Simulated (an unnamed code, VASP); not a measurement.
# Two plane-wave programs on Ta

```
Ta
1.0
    -1.65953    1.65953    1.65953
     1.65953   -1.65953    1.65953
     1.65953    1.65953   -1.65953
Ta
1
Cartesian
  0.0000 0.0000 0.0000
```

Alike in both runs: functional PBE; k mesh 18 × 18 × 18; occupations gaussian, width 0.1 eV; no spin polarisation.

The unnamed code relaxed the structure, and its values are those at the end. VASP's run is a single point on that final structure, the one shown.

|  | VASP | unnamed code |
| --- | --- | --- |
| version | VASP 6.6.1 | unnamed code |
| potentials or method | VASP PAW PBE potentials, release 64 (Ta_pv) | scalar-relativistic, plane waves, PAW |
| plane-wave cutoff (eV) | 520 | 420 |
| valence electrons in the cell | 11 | 13 |

|  | VASP | unnamed code | unnamed code less VASP |
| --- | --- | --- | --- |
| gap on the k mesh at the Fermi level (eV) | none | none | - |
| pressure (GPa) | 0.0 | 0.0 | -0.09 |

A gap of «none» marks a metal or a gap that the smearing closes. VASP's potentials hold 11 valence electrons a cell and the unnamed code's 13, so a difference there can come from the potentials and not from the codes.

Neither program's run includes spin-orbit coupling.

Cost of the runs:

|  | unnamed code | VASP |
| --- | --- | --- |
| wall time | 3.6 s | not given |
| run on | 4 threads | 1 core |
| processor | Intel Xeon Platinum 8375C (Ice Lake) | Intel Xeon 6975P-C (Granite Rapids) |
| launch command | `dft run input.yaml --threads 4 --pin off --max-ram 9216MiB --backend cpu --events-out ev --progress --plain --runs-dir out` | `mpirun -np 1 vasp_std > vasp.out` |

Each time is that of a single run on a host shared with other jobs, which can slow it. The unnamed code's time covers its whole relaxation, of 4 steps. The unnamed code was a development build. These times show the scale of the cost.
